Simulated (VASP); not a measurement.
A run of VASP 6.6.1:

Contents of INCAR:

```
SYSTEM = BN
PREC     = Accurate       ! precision mode
ENCUT    = 600            ! plane-wave cutoff, eV
EDIFF    = 1E-6           ! SCF threshold, eV
ISMEAR   = 0              ! smearing method
SIGMA    = 0.02           ! smearing width, eV
LREAL    = .FALSE.        ! projectors in reciprocal space
LASPH    = .TRUE.         ! aspherical terms in the spheres
NELM     = 120            ! most SCF steps
ALGO     = Normal         ! electronic algorithm
ISIF     = 2              ! what is computed and relaxed
LWAVE    = .FALSE.        ! write WAVECAR
LCHARG   = .FALSE.        ! write CHGCAR
GGA      = PE             ! functional
NBANDS   = 11             ! bands
GGA_COMPAT= .FALSE.
```

File KPOINTS:

```
Automatic mesh
0
G
  12 12 12
  0 0 0
```

Contents of POSCAR:

```
BN
1.0
    0.0000000000      1.8654159937      1.8654159937
    1.8654159937      0.0000000000      1.8654159937
    1.8654159937      1.8654159937      0.0000000000
B N
1 1
Direct
    0.0000000000      0.0000000000      0.0000000000
    0.2500000000      0.2500000000      0.2500000000
```

Potentials or basis: VASP PAW PBE potentials, release 64 (B, N).

Command:

```sh
$ cat potpaw_PBE.64/B/POTCAR potpaw_PBE.64/N/POTCAR > POTCAR
$ mpirun -np 1 vasp_std > vasp.out
```

Hardware: 1 thread of Intel(R) Xeon(R) Processor (Emerald Rapids), on a shared host.

Q: How long does it take, and how much memory?

A: Wall time 9 s on 1 thread of Intel(R) Xeon(R) Processor (Emerald Rapids), on a shared host, peak memory 0.14 GiB. Counts: scf iterations 12, k points 72.
